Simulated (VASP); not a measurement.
GaSb2:

```
Ga Sb
1.0
     4.06153    0.03987   -0.05858
    -1.99623    3.51343    0.03433
    -0.16169    0.01606   11.25940
Ga Sb
2 4
Direct
  0.35405 0.68126 0.25038
  0.63743 0.32971 0.74507
  0.33156 0.66414 0.58986
  0.67101 0.32627 0.09897
  0.34245 0.65587 0.90937
  0.66349 0.34274 0.40636
```

* Program: VASP 6.6.1
* Task: relaxation of cell and atoms
* Functional: PBE
* Potentials or basis: VASP PAW PBE potentials, release 64 (Ga_d, Sb)
* Cutoff: 600 eV
* k mesh: 6 × 6 × 2
* Occupations: gaussian, width 0.1 eV
* Spin: no spin polarisation

At the start: pressure 0.3 GPa; volume 26.92 Å³/atom.

Task: How do energy, volume and symmetry change on relaxing?

Result: Over 27 steps the energy falls by 22.4 meV/atom and the volume is 27.43 Å³/atom (+1.9 %); space group P1 (No. 1, to 0.1 Å) before, P6_3/mmc (No. 194, to 0.1 Å).

The path:
```tsv
step	energy change (eV)	largest force (eV/Å)	pressure (GPa)	volume (Å³)
1	0.0000	0.4797	0.30	161.53
2	-0.0670	0.3333	0.08	162.67
3	-0.1049	0.2644	-0.08	164.10
4	-0.1054	0.2581	-0.09	164.26
5	-0.1201	0.1676	0.21	164.10
6	-0.1207	0.1437	0.29	164.06
7	-0.1284	0.0683	-0.21	165.60
8	-0.1285	0.0628	-0.32	165.81
9	-0.1311	0.0594	0.03	164.60
10	-0.1311	0.0591	0.06	164.51
11	-0.1321	0.0459	-0.01	164.58
12	-0.1324	0.0365	-0.05	164.64
13	-0.1332	0.0343	0.09	164.39
14	-0.1332	0.0357	0.09	164.32
15	-0.1333	0.0401	0.16	164.18
16	-0.1333	0.0376	0.10	164.26
17	-0.1339	0.0259	0.00	164.69
18	-0.1340	0.0185	-0.08	164.97
19	-0.1344	0.0196	0.05	164.71
20	-0.1344	0.0199	0.00	164.70
21	-0.1344	0.0204	0.02	164.66
22	-0.1344	0.0214	0.05	164.60
23	-0.1345	0.0143	-0.10	164.78
24	-0.1345	0.0164	-0.01	164.70
25	-0.1345	0.0160	-0.05	164.71
26	-0.1345	0.0084	0.05	164.49
27	-0.1345	0.0103	-0.01	164.57
```

Final structure:
```xyz
6
Lattice="4.1562 0.0012 -0.0002 -2.0775 3.5976 0.0022 -0.0022 0.0034 11.0047" Properties=species:S:1:pos:R:3 pbc="T T T"
Ga   -0.0035    2.3983    2.7543
Ga    2.0805    1.2049    8.2526
Sb   -0.0047    2.4019    6.4970
Sb    2.0825    1.1993    0.9936
Sb    0.0050    2.4013   10.0135
Sb    2.0696    1.2007    4.5089
```

Run time: the PBE cell relaxation behind this (6 atoms in its input) needed 18 min of wall time on one MPI rank of Intel Xeon 6975P-C (Granite Rapids). The command was `mpirun -np 1 vasp_std > vasp.out`. The host was shared with other jobs, which can slow a run.
